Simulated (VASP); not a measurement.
The system is Sc2NF3.

```
Sc N F
1.0
     5.06577    0.00000    0.00000
    -2.53288    4.38709    0.00000
     0.00000    0.00000    3.74148
Sc N F
2 1 3
Cartesian
  2.5329 1.4624 1.8563
  0.0000 2.9247 1.8563
  0.0000 0.0000 0.7207
  -1.2664 2.1935 3.7229
  2.5329 0.0000 3.7229
  1.2664 2.1935 3.7229
```

The cell was generated, and may not be a known phase.

```yaml
Program: VASP 6.6.1
Task: relaxation of cell and atoms
Functional: PBE
Potentials_or_basis: VASP PAW PBE potentials, release 64 (Sc_sv, N, F)
Cutoff: 600 eV
k_mesh: 3 × 3 × 3
Occupations: gaussian, width 0.15 eV
Spin: no spin polarisation
```

At the start: pressure -12.1 GPa; volume 13.86 Å³/atom.

Problem. Where does the relaxation end?

Solution. Over 11 steps the energy falls by 516.4 meV/atom and the volume is 11.69 Å³/atom (-15.7 %); space group P6mm (No. 183, to 0.1 Å) before, P6/mmm (No. 191, to 0.1 Å).

Step by step:
| step | energy change (eV) | largest force (eV/Å) | pressure (GPa) | volume (Å³) |
| --- | --- | --- | --- | --- |
| 1 | 0.0000 | 3.8087 | -12.14 | 83.15 |
| 2 | -1.9264 | 2.8493 | 3.88 | 70.58 |
| 3 | -1.9257 | 2.7999 | 4.90 | 70.13 |
| 4 | -2.4248 | 1.8515 | 0.68 | 71.96 |
| 5 | -2.7604 | 0.7421 | -3.98 | 74.68 |
| 6 | -2.7914 | 0.4487 | -5.31 | 75.64 |
| 7 | -3.0857 | 0.0655 | -0.21 | 70.55 |
| 8 | -3.0935 | 0.0706 | 0.83 | 69.74 |
| 9 | -3.0937 | 0.0831 | 1.01 | 69.60 |
| 10 | -3.0956 | 0.0599 | -1.16 | 70.55 |
| 11 | -3.0985 | 0.0700 | -0.24 | 70.13 |

Final structure:
```
CELL_PARAMETERS angstrom
4.92062 0.00000 0.00000
-2.46031 4.26138 0.00000
0.00000 0.00000 3.34454
ATOMIC_POSITIONS crystal
Sc 0.66667 0.33333 0.44371
Sc 0.33333 0.66667 0.44371
N 0.00000 0.00000 0.45162
F 0.00000 0.50000 0.94365
F 0.50000 0.00000 0.94365
F 0.50000 0.50000 0.94365
```

Caveat: the k points lie up to 0.63 Å⁻¹ apart in the final cell; the volume moved by over 15 % at a fixed basis, so the end points are rough; the relaxation stopped at a loose force limit of 0.08 eV/Å, so its end isn't a converged minimum.

Run time: the PBE cell relaxation behind this (6 atoms in its input) needed 4.3 min of wall time on one MPI rank of Intel Xeon 8481C. Command: `mpirun -np 1 vasp_std > vasp.out`. The host was shared with other jobs, which can slow a run.
